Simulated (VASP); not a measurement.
B16H3N17, 36 atoms in the cell. The cell holds a slab with vacuum, 36 atoms: a = 10.040 Å, b = 10.040 Å, c = 12.000 Å, α = 90.00°, β = 90.00°, γ = 120.00°. 

```yaml
Program: VASP 6.6.1
Task: single point
Functional: PBE
Potentials_or_basis: VASP PAW PBE potentials, release 64 (B, N, H)
Cutoff: 520 eV
k_mesh: 1 × 1 × 1
Occupations: gaussian, width 0.02 eV
Spin: no spin polarisation
Dipole_correction: no
Further_INCAR_settings: LREAL = Auto; ALGO = Normal; EDIFF = 1e-06; NBANDS = 92; NELMDL = -8
```

Potentials or basis: VASP PAW PBE potentials, release 64 (B, N, H).

Run with:

```sh
$ cat potpaw_PBE.64/B/POTCAR potpaw_PBE.64/N/POTCAR potpaw_PBE.64/H/POTCAR > POTCAR
$ mpirun -np 1 vasp_gam > vasp.out
```

Hardware: 1 thread of Intel Xeon 8259CL, on a shared host.

**Question.** How long does it take, and how much memory?

**Answer.** Run time: 7.6 min on 1 thread of Intel Xeon 8259CL, with other jobs on the host, peak memory 1 GiB. Counts: scf iterations 27, k points 1.
